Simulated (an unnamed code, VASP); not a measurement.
# SnWO5 in VASP and in the unnamed code

File POSCAR:

```
SnWO5
1.0
    3.3038613389      0.0000000000      0.0000000000
    0.0000000000      3.3038613389      0.0000000000
    0.0000000000      0.0000000000      6.3080534586
Sn W O
1 1 5
Direct
    0.5000000000      0.5000000000      0.0000000000
    0.0000000000      0.0000000000      0.5000000000
    0.0000000000      0.5000000000      0.3171227297
    0.0000000000      0.5000000000      0.6828772703
    0.5000000000      0.0000000000      0.3171227297
    0.5000000000      0.0000000000      0.6828772703
    0.0000000000      0.0000000000      0.0000000000
```

File INCAR.step1:

```
  PREC = Accurate
  ENCUT = 660
  ISMEAR = -1
  SIGMA = 0.03
  LREAL = False
  LASPH = True
  NELM = 120
  NBANDS = 38
  GGA = PE
  ALGO = Normal
  EDIFF = 1E-5
  LWAVE = True
  LCHARG = False
  GGA_COMPAT = False
```

The input INCAR.step2:

```
  PREC = Accurate
  ENCUT = 660
  EDIFF = 1E-6
  ISMEAR = -1
  SIGMA = 0.03
  LREAL = False
  LASPH = True
  NELM = 120
  ALGO = Normal
  ISIF = 2
  LWAVE = False
  LCHARG = False
  METAGGA = R2SCAN
  LMIXTAU = True
  LUSE_VDW = True
  IVDW_NL = 2
  BPARAM = 11.95
  CPARAM = 0.0093
  NBANDS = 38
  ISTART = 1
  GGA_COMPAT = False
```

Contents of KPOINTS:

```
Automatic mesh
0
Gamma
  8 8 6
```

Input for the unnamed code:

```yaml
crystal:
  lattice:
    - [3.3038613389, 0.0, 0.0]
    - [0.0, 3.3038613389, 0.0]
    - [0.0, 0.0, 6.3080534586]
  atoms:
    - { symbol: Sn, position: [0.5, 0.5, 0.0] }
    - { symbol: W, position: [0.0, 0.0, 0.5] }
    - { symbol: O, position: [0.0, 0.5, 0.3171227297] }
    - { symbol: O, position: [0.0, 0.5, 0.6828772703] }
    - { symbol: O, position: [0.5, 0.0, 0.3171227297] }
    - { symbol: O, position: [0.5, 0.0, 0.6828772703] }
    - { symbol: O, position: [0.0, 0.0, 0.0] }
kpoints:
  mp_grid: { grid: [8, 8, 6] }
  band_path:
    path:
      - [0.0, 0.0, 0.0]
      - [0.0, 0.5, 0.0]
      - [0.5, 0.5, 0.0]
      - [0.0, 0.0, 0.5]
      - [0.0, 0.5, 0.5]
      - [0.5, 0.5, 0.5]
    npoints: 1
hamiltonian:
  xc: r2scan
  dispersion: rvv10
scf:
  occupations: { method: fermi_dirac, width: 0.03 }
  n_extra_bands: 5
output:
  forces: true
  stress: true
  eigenvalues: true
```

Alike in both runs: task single point; functional r2SCAN; dispersion rVV10; k mesh 8 × 8 × 6; occupations fermi-dirac, width 0.03 eV; no spin polarisation.

```csv
,VASP,unnamed code
version,VASP 6.6.1,unnamed code
potentials or method,"VASP PAW PBE potentials, release 64 (Sn_d, W_sv, O)","plane waves, PAW"
plane-wave cutoff (eV),660,500
valence electrons in the cell,58,58
```

VASP gave:

```
pressure (GPa)                                                : 2.2
traceless stress, the component that is largest in VASP (GPa) : -0.98
rms of the force components (eV/Å)                            : 0.077
```

**Question.** Estimate the unnamed code's values.

**Answer.** Pressure (GPa): 0.0; traceless stress, the component that is largest in VASP (GPa): -0.58; rms of the force components (eV/Å): 0.003.

VASP's potentials were made for PBE, not for r2SCAN. Atom by atom the forces differ by 0.074 eV/Å (rms over components).

Spin-orbit coupling is off throughout.

How long it took:

- unnamed code: 8.4 s of wall time on 4 threads of an Arm Neoverse V2, started by `dft run input.yaml --threads 4 --pin off --max-ram 4608MiB --backend cpu --events-out ev --progress --plain --runs-dir out`.

Each run was timed once on a shared host, so it is rough. A time includes anything else that the run computed. The unnamed code was a development build.
